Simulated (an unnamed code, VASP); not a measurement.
## NaMg2Si2 in VASP and in the unnamed code

Contents of INCAR:

```
PREC = Accurate ; ENCUT = 600
EDIFF = 1E-6 ; ISMEAR = 0
SIGMA = 0.1 ; LREAL = F
LASPH = T ; NELM = 80
ALGO = Fast ; ISIF = 3
LWAVE = F ; LCHARG = F
GGA = PE ; IBRION = 2
NSW = 90 ; EDIFFG = -0.04
```

The input KPOINTS:

```
regular mesh
0
Gamma
  6 6 4
```

File POSCAR:

```
NaMg2Si2
1.0
    3.7212250200      0.0000000000      0.0000000000
   -1.8606125100      3.2226754000      0.0000000000
    0.0000000000      0.0000000000      6.6506869700
Na Mg Si
1 2 2
Direct
    0.0000000000      0.0000000000      0.0000000000
    0.3333333300      0.6666666700      0.6166499900
    0.6666666700      0.3333333300      0.3833500100
    0.6666666700      0.3333333300      0.7180050000
    0.3333333300      0.6666666700      0.2819950000
```

Input for the unnamed code:

```yaml
crystal:
  lattice:
    - [3.72122502, 0.0, 0.0]
    - [-1.86061251, 3.2226754, 0.0]
    - [0.0, 0.0, 6.65068697]
  atoms:
    - { symbol: Na, position: [0.0, 0.0, 0.0] }
    - { symbol: Mg, position: [0.33333333, 0.66666667, 0.61664999] }
    - { symbol: Mg, position: [0.66666667, 0.33333333, 0.38335001] }
    - { symbol: Si, position: [0.66666667, 0.33333333, 0.718005] }
    - { symbol: Si, position: [0.33333333, 0.66666667, 0.281995] }
basis:
  ecutwfc: 420
kpoints:
  mp_grid: { grid: [6, 6, 4] }
hamiltonian:
  xc: pbe
scf:
  occupations: { method: gaussian, width: 0.1 }
  lower_state_search: "off"
output:
  forces: true
  stress: true
  eigenvalues: true
relax:
  adjacent_minimum: "off"
  f_tol: 0.04
  max_steps: 70
  cell: { stress_tol: 0.4 }
```

Change from the starting cell: species swapped into the CaMn2P2 type (P-3m1, No. 164).

Alike in both runs: task relaxation of cell and atoms; functional PBE; k mesh 6 × 6 × 4; occupations gaussian, width 0.1 eV; no spin polarisation.

```csv
,VASP,unnamed code
version,VASP 6.6.1,unnamed code
potentials or method,"VASP PAW PBE potentials, release 64 (Na_pv, Mg, Si), cutoff 600 eV","scalar-relativistic, plane waves, PAW"
valence electrons in the cell,19,37
```

```tsv
	VASP	unnamed code	unnamed code less VASP
gap on the k mesh at the Fermi level, each at its own relaxed structure (eV)	none	none	-
relaxed volume (Å³/atom)	22.16	22.10	-0.062
relaxed length of the cell vector where the two differ most in proportion (Å)	4.730	4.719	-0.0108
```

A gap of «none» marks a metal or a gap that the smearing closes. VASP's potentials hold 19 valence electrons a cell and the unnamed code's 37, so a difference there can come from the potentials and not from the codes.

Noted on VASP's run: the volume moved by over 15 %.

Time and hardware:

|  | VASP | unnamed code |
| --- | --- | --- |
| wall time | not given | 46 s |
| run on | 1 core | 1 thread |
| processor | Intel Xeon 6975P-C (Granite Rapids) | Arm Neoverse V1 |
| launch command | `mpirun -np 1 vasp_std > vasp.out` | `dft run input.yaml --threads 1 --pin off --max-ram 2560MiB --backend cpu --events-out ev --progress --plain --runs-dir out` |

Each run was timed once on a host shared with other jobs, which can slow it. The unnamed code's time covers its whole relaxation, of 15 steps. The unnamed code was a development build.
